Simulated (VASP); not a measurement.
Cr: single point with PBE

Crystal: Cr.

```
Cr
1.0
     2.33869    0.00000    0.00000
     0.00000    2.33869    0.00000
     0.00000    0.00000    2.33869
Cr
1
Direct
  0.00000 0.00000 0.00000
```

```yaml
Program: VASP 6.6.1
Task: single point
Functional: PBE
Potentials_or_basis: VASP PAW PBE potentials, release 64 (Cr_pv)
Cutoff: 520 eV
k_mesh: 13 × 13 × 13
Occupations: fermi-dirac, width 0.1 eV
Spin: no spin polarisation
Dipole_correction: no
Further_INCAR_settings: ALGO = Normal; EDIFF = 1e-07; NBANDS = 12
```

```json
{
 "Pressure": "-0.2 GPa",
 "Band gap on the k mesh": "zero (band 6 reaches 10.71 eV, above the bottom of band 7 at 9.19 eV)"
}
```

Levels at points of the mesh, in eV from the Fermi level:
| k point | band 3 | band 4 | band 5 | band 6 | band 7 | band 8 | band 9 | band 10 |
| --- | --- | --- | --- | --- | --- | --- | --- | --- |
| (0.00, 0.00, 0.00) | -42.54 | -7.36 | -3.19 | -3.19 | 2.45 | 2.45 | 2.45 | 7.52 |

Wall time 11 s on 1 thread of Intel Xeon 6975P-C (shared host), peak memory 0.13 GiB.

Caveat: the run has no spin polarisation. Spin polarisation is off, so any magnetic state and its effect on volume and gap are missing.
